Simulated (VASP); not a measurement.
# Al5As (Fmm2) in VASP: single point with PBE

Aim: the single point of Al5As with PBE.

Everything below comes from runs of VASP 6.6.1. Logs are shortened: lines on timing, memory, paths and dates and some standing lists are left out, and cuts for length are marked.

## 1. The cell of the first run

It takes space group Fmm2 (No. 42, orthorhombic). Conventional cell: a = 5.923 Å, b = 6.478 Å, c = 15.063 Å, α = 90.00°, β = 90.00°, γ = 90.00°. Within 3.4 Å of Al (site symmetry m) lie 1 As at 2.43 Å and 8 Al at 2.56 to 3.37 Å. Al (site symmetry m) has 8 Al at 2.55 to 3.02 Å within 3.4 Å. Within 3.2 Å of Al (site symmetry mm2) lie 1 As at 2.40 Å and 2 Al at 2.55 Å. As (site symmetry mm2) has 3 Al at 2.40 to 2.43 Å within 3.2 Å.

The cell was generated, and may not be a known phase.

## 2. Single point, PBE

Input file INCAR:

```
SYSTEM = Al5As
ALGO = Normal
EDIFF = 1E-6
ENCUT = 500
GGA = PE
GGA_COMPAT = .False.
ISIF = 2
ISMEAR = 0
LASPH = .True.
LCHARG = .False.
LREAL = .False.
LWAVE = .False.
NBANDS = 19
NELM = 120
PREC = Accurate
SIGMA = 0.2
```

Input file KPOINTS:

```
k-points
0
Gamma
  4 4 4
  0 0 0
```

Input file POSCAR:

```
Al5As
1.0
    0.0000000000      2.9613628106      7.5315364541
    3.2389846152      0.0000000000      7.5315364541
    3.2389846152      2.9613628106      0.0000000000
Al As
5 1
Direct
    0.7134511968      0.1448950671      0.8551049329
    0.1448950671      0.7134511968      0.2865488032
    0.3370719180      0.7461295601      0.6629280820
    0.7461295601      0.3370719180      0.2538704399
    0.1538034022      0.1538034022      0.8461965978
    0.3128958558      0.3128958558      0.6871041442
```

Potentials or basis: VASP PAW PBE potentials, release 64 (Al, As).

Launch:

```console
$ cat potpaw_PBE.64/Al/POTCAR potpaw_PBE.64/As/POTCAR > POTCAR
$ mpirun -np 1 vasp_std > vasp.out
```

OUTCAR:

```text
SYSTEM = Al5As
   EDIFF = 1E-6
   ENCUT = 500
   GGA = PE
   ISIF = 2
   ISMEAR = 0
   LASPH = .True.
   LREAL = .False.
   NELM = 120
   PREC = Accurate

 ion  position               nearest neighbor table
   1  0.713  0.145  0.855-   6 2.43   2 2.56   3 2.73   4 2.73   3 2.86   4 2.86   2 3.26   2 3.26

   2  0.145  0.713  0.287-   6 2.43   1 2.56   3 2.73   4 2.73   4 2.86   3 2.86   1 3.26   1 3.26

   3  0.337  0.746  0.663-   5 2.55   4 2.65   2 2.73   1 2.73   2 2.86   1 2.86   4 3.02   4 3.02

   4  0.746  0.337  0.254-   5 2.55   3 2.65   2 2.73   1 2.73   2 2.86   1 2.86   3 3.02   3 3.02

   5  0.154  0.154  0.846-   6 2.40   4 2.55   3 2.55
   6  0.313  0.313  0.687-   5 2.40   2 2.43   1 2.43

  LATTYP: Found a face centered orthorhombic cell.
 ALAT       =     5.9227256212
 B/A-ratio  =     1.0937479878
 C/A-ratio  =     2.5432670482

  Lattice vectors:

 A1 = (   3.2389846152,   0.0000000000,  -7.5315364541)
 A2 = (   0.0000000000,   2.9613628106,  -7.5315364541)
 A3 = (   3.2389846152,   2.9613628106,   0.0000000000)

Analysis of symmetry for initial positions (statically):
=====================================================================
 Subroutine PRICEL returns:
 Original cell was already a primitive cell.

 Routine SETGRP: Setting up the symmetry group for a
 face centered orthorhombic supercell.

 Subroutine GETGRP returns: Found  4 space group operations
 (whereof  4 operations were pure point group operations)
 out of a pool of  8 trial point group operations.

The static configuration has the point symmetry C_2v.

Analysis of symmetry for dynamics (positions and initial velocities):
=====================================================================
 Subroutine PRICEL returns:
 Original cell was already a primitive cell.

 Routine SETGRP: Setting up the symmetry group for a
 face centered orthorhombic supercell.

 Subroutine GETGRP returns: Found  4 space group operations
 (whereof  4 operations were pure point group operations)
 out of a pool of  8 trial point group operations.

The dynamic configuration has the point symmetry C_2v.

 Subroutine INISYM returns: Found  4 space group operations
 (whereof  4 operations are pure point group operations),
 and found     1 'primitive' translations

----------------------------------------------------------------------------------------

                                     Primitive cell

  volume of cell :     144.4821

  direct lattice vectors                    reciprocal lattice vectors
     0.000000000  2.961362811  7.531536454    -0.154369366  0.168841183  0.066387516
     3.238984615  0.000000000  7.531536454     0.154369366 -0.168841183  0.066387516
     3.238984615  2.961362811  0.000000000     0.154369366  0.168841183 -0.066387516

  length of vectors
     8.092818487  8.198479292  4.388700381     0.238211142  0.238211142  0.238211142

  position of ions in fractional coordinates (direct lattice)
     0.713451197  0.144895067  0.855104933
     0.144895067  0.713451197  0.286548803
     0.337071918  0.746129560  0.662928082
     0.746129560  0.337071918  0.253870440
     0.153803402  0.153803402  0.846196598
     0.312895856  0.312895856  0.687104144

  ion indices of the primitive-cell ions
   primitive index   ion index
                 1           1
                 2           2
                 3           3
                 4           4
                 5           5
                 6           6

----------------------------------------------------------------------------------------

 KPOINTS: k-points

Automatic generation of k-mesh.
 Grid dimensions read from file:
 generate k-points for:    4    4    4

 Generating k-lattice:

  Cartesian coordinates                     Fractional coordinates (reciprocal lattice)
    -0.038592341  0.042210296  0.016596879     0.250000000  0.000000000  0.000000000
     0.038592341 -0.042210296  0.016596879     0.000000000  0.250000000 -0.000000000
     0.038592341  0.042210296 -0.016596879     0.000000000 -0.000000000  0.250000000

  Length of vectors
     0.059552786  0.059552786  0.059552786

  Shift w.r.t. Gamma in fractional coordinates (k-lattice)
     0.000000000  0.000000000  0.000000000

 Subroutine IBZKPT returns following result:
 ===========================================

 Found     18 irreducible k-points:

 Following reciprocal coordinates:
            Coordinates               Weight
  0.000000  0.000000  0.000000      1.000000
  0.250000  0.000000  0.000000      8.000000
  0.500000  0.000000  0.000000      4.000000
  0.250000  0.250000  0.000000      2.000000
  0.500000  0.250000  0.000000      8.000000
 -0.250000  0.250000 -0.000000      4.000000
[... 10 lines left out ...]
 -0.250000  0.250000  0.500000      2.000000
  0.000000  0.500000  0.500000      1.000000
   k-points           NKPTS =     18   k-points in BZ     NKDIM =     18   number of bands    NBANDS=     19
   number of dos      NEDOS =    301   number of ions     NIONS =      6
   total plane-waves  NPLWV = 115200
   dimension x,y,z NGX =    60 NGY =   60 NGZ =   32
   dimension x,y,z NGXF=   120 NGYF=  120 NGZF=   64
   ions per type =               5   1
   NGX,Y,Z   is equivalent  to a cutoff of  12.33, 12.17, 12.12 a.u.
   NGXF,Y,Z  is equivalent  to a cutoff of  24.65, 24.33, 24.24 a.u.
 SYSTEM =  Al5As
   PREC   = accura    normal or accurate (medium, high low for compatibility)
   ISTART =      0    job   : 0-new  1-cont  2-samecut
   ICHARG =      2    charge: 1-file 2-atom 10-const
   ISPIN  =      1    spin polarized calculation?
   LNONCOLLINEAR =      F non collinear calculations
   LSORBIT =      F    spin-orbit coupling
   LASPH  =      T    aspherical Exc in radial PAW
   ENCUT  =  500.0 eV  36.75 Ry    6.06 a.u.  14.76 14.95  8.00*2*pi/ulx,y,z
   NELM   =    120;   NELMIN=  2; NELMDL= -5     # of ELM steps
   EDIFF  = 0.1E-05   stopping-criterion for ELM
   LREAL  =      F    real-space projection
   EDIFFG = 0.1E-04   stopping-criterion for IOM
   NSW    =      0    number of steps for IOM
   IBRION =     -1    ionic relax: 0-MD 1-quasi-New 2-CG
   NFREE  =      0    steps in history (QN), initial steepest desc. (CG)
   ISIF   =      2    stress and relaxation
   ISYM   =      2    0-nonsym 1-usesym 2-fastsym
   POTIM  = 0.5000    time-step for ionic-motion
   TEBEG  =    0.0;   TEEND  =   0.0 temperature during run
   PSTRESS=    0.0 pullay stress
   NELECT =      20.0000    total number of electrons
   NUPDOWN=      -1.0000    fix difference up-down
   EMIN   =  10.00;   EMAX   =-10.00  energy-range for DOS
   EFERMI =   0.00;   METHOD = LEGACY
   ISMEAR =     0;   SIGMA  =   0.20  broadening in eV -4-tet -1-fermi 0-gaus
   EFERMI_NEDOS =   21; number of points for ismear=-14 and -15
   IALGO  =     38    algorithm
   IMIX   =      4    mixing-type and parameters
     AMIX     =   0.40;   BMIX     =  1.00
     AMIX_MAG =   1.60;   BMIX_MAG =  1.00
  volume/ion in A,a.u.               =      24.08       162.50
  Fermi-wavevector in a.u.,A,eV,Ry     =   0.846864  1.600340  9.757799  0.717178
  Thomas-Fermi vector in A             =   1.962278
   LORBIT       =      0    0 simple, 1 ext, 2 COOP (PROOUT), +10 PAW based schemes
   GGA     = PE    functional components
   LHFCALC =     F    Hartree Fock is set to
   AEXX    =    0.0000 exact exchange contribution
   IVDW    =     0    specifies the selected vdW correction
   LEPSILON=     F    determine dielectric tensor
   LRPA    =     F    only Hartree local field effects (RPA)
 non-spin polarized calculation
 Gauss-broadening in eV      SIGMA  =   0.20
  energy-cutoff  :      500.00
  volume of cell :      144.48
 maximum number of plane-waves:      3686
 NGX is ok and might be reduce to    60

 number of electron      20.0000000 magnetization

 Free energy of the ion-electron system (eV)
  ---------------------------------------------------
  ext. energy  EPLUGINS =         0.00000000
  ---------------------------------------------------
  free energy    TOTEN  =       -21.79183037 eV

  energy without entropy =      -21.73058654  energy(sigma->0) =      -21.76120845

 E-fermi :   4.0806     XC(G=0):  -8.5632

 val. band max:        4.0613064069   @ k =   0.5000   0.5000   0.0000
 cond. band min:       4.1586474543   @ k =   0.2500   0.0000   0.0000
 fundamental gap:      0.0973410474
 Fermi energy:         4.0805705307

 k-point     1 :       0.0000    0.0000    0.0000
  band No.  band energies     occupation
      1      -7.2287      2.00000
      2      -4.8074      2.00000
      3      -2.4541      2.00000
      4       0.7911      2.00000
      5       1.2371      2.00000
      6       2.1107      2.00000
[... 11 lines left out ...]
     18       8.7707      0.00000
     19       8.9224      0.00000

 k-point     2 :       0.2500    0.0000    0.0000
  band No.  band energies     occupation
      1      -7.0346      2.00000
      2      -4.5181      2.00000
      3      -2.0483      2.00000
      4      -1.2933      2.00000
      5       0.8943      2.00000
      6       1.7682      2.00000
[... 11 lines left out ...]
     18       8.8779      0.00000
     19       9.2943      0.00000

 k-point     3 :       0.5000    0.0000    0.0000
  band No.  band energies     occupation
      1      -6.8166      2.00000
      2      -3.6493      2.00000
      3      -3.2635      2.00000
      4      -1.2321      2.00000
      5       0.1555      2.00000
      6       1.3257      2.00000
[... 11 lines left out ...]
     18       9.0252      0.00000
     19       9.2955      0.00000

 k-point     4 :       0.2500    0.2500    0.0000
  band No.  band energies     occupation
      1      -7.1921      2.00000
      2      -5.0264      2.00000
      3      -1.8929      2.00000
      4       0.6340      2.00000
      5       1.2001      2.00000
      6       1.4606      2.00000
[... 275 lines left out ...]
     18       9.9052      0.00000
     19      10.8037      0.00000

 k-point    17 :      -0.2500    0.2500    0.5000
  band No.  band energies     occupation
      1      -6.5849      2.00000
      2      -2.2733      2.00000
      3      -1.8136      2.00000
      4      -1.5759      2.00000
      5      -1.3636      2.00000
      6      -0.0110      2.00000
[... 11 lines left out ...]
     18      11.0036      0.00000
     19      11.1446      0.00000

 k-point    18 :       0.0000    0.5000    0.5000
  band No.  band energies     occupation
      1      -6.5874      2.00000
      2      -2.0021      2.00000
      3      -1.8739      2.00000
      4      -1.8417      2.00000
      5      -1.3260      2.00000
      6      -0.0932      2.00000
[... 11 lines left out ...]
     18       9.8050      0.00000
     19      11.1191      0.00000

------------------------ aborting loop because EDIFF is reached ----------------------------------------

  FORCE on cell =-STRESS in cart. coord.  units (eV):
  Direction    XX          YY          ZZ          XY          YZ          ZX
  --------------------------------------------------------------------------------------
  -------------------------------------------------------------------------------------
  Total        0.0739206      0.0318213      0.5112933      0.0000000      0.0000000      0.0000000
  in kB        0.8197134      0.3528699      5.6697855      0.0000000      0.0000000      0.0000000
  external PRESSURE =       2.2807896 kB  Pullay stress =       0.0000000 kB

 VOLUME and BASIS-vectors are now :
 -----------------------------------------------------------------------------
  energy-cutoff  :      500.00
  volume of cell :      144.48
      direct lattice vectors                 reciprocal lattice vectors
     0.000000000  2.961362811  7.531536454    -0.154369366  0.168841183  0.066387516
     3.238984615  0.000000000  7.531536454     0.154369366 -0.168841183  0.066387516
     3.238984615  2.961362811  0.000000000     0.154369366  0.168841183 -0.066387516

 POSITION                                       TOTAL-FORCE (eV/Angst)
 -----------------------------------------------------------------------------------
      3.23898      4.64506      6.46467         0.000000     -0.037218     -0.009984
      3.23898      1.27766      6.46467         0.000000      0.037218     -0.009984
      4.56392      2.96136      8.15817        -0.007422      0.000000     -0.019985
      1.91405      2.96136      8.15817         0.007422      0.000000     -0.019985
      3.23898      2.96136      2.31675         0.000000      0.000000      0.015765
      3.23898      2.96136      4.71317         0.000000      0.000000      0.044174
 -----------------------------------------------------------------------------------
    total drift:                               -0.000002     -0.000002     -0.000041

  FREE ENERGIE OF THE ION-ELECTRON SYSTEM (eV)
  ---------------------------------------------------
  free  energy   TOTEN  =       -21.7918303661 eV

  energy  without entropy=      -21.7305865390  energy(sigma->0) =      -21.76120845
```

It took 63 s on 1 thread of Intel Xeon 8481C, shared host; peak memory 0.33 GiB.

What came out:

| Item | Value |
| --- | --- |
| Free energy | -21.7918 eV |
| Pressure | 0.2 GPa |
| Largest force | 0.044 eV/Å |
| Band gap on the k mesh | zero (bands 10 and 11 overlap by 0.29 eV) |

Forces on the atoms (eV/Å):
```
Al   0.000 -0.037 -0.010
Al   0.000  0.037 -0.010
Al  -0.007  0.000 -0.020
Al   0.007  0.000 -0.020
Al   0.000  0.000  0.016
As   0.000  0.000  0.044
```

Levels at points of the mesh, in eV from the Fermi level:
```
           k point  band 8  band 9  band 10  band 11  band 12  band 13
(0.00, 0.00, 0.00)   -1.58   -0.82    -0.78    -0.21     1.00     1.88
(0.50, 0.00, 0.00)   -1.33   -1.02    -0.49     0.74     0.87     1.47
(0.50, 0.50, 0.00)   -1.98   -0.44    -0.02     0.38     1.08     2.08
(0.50, 0.00, 0.50)   -2.90   -2.69    -0.60    -0.07     0.14     1.53
(0.00, 0.50, 0.50)   -2.60   -2.35    -1.52     0.48     0.78     1.13
```

Caveat: the k points lie up to 0.37 Å⁻¹ apart; semilocal functionals underestimate gaps, and a narrow one can read as zero.

The gap in the log of VASP goes by the Fermi energy; the results here count the filled bands.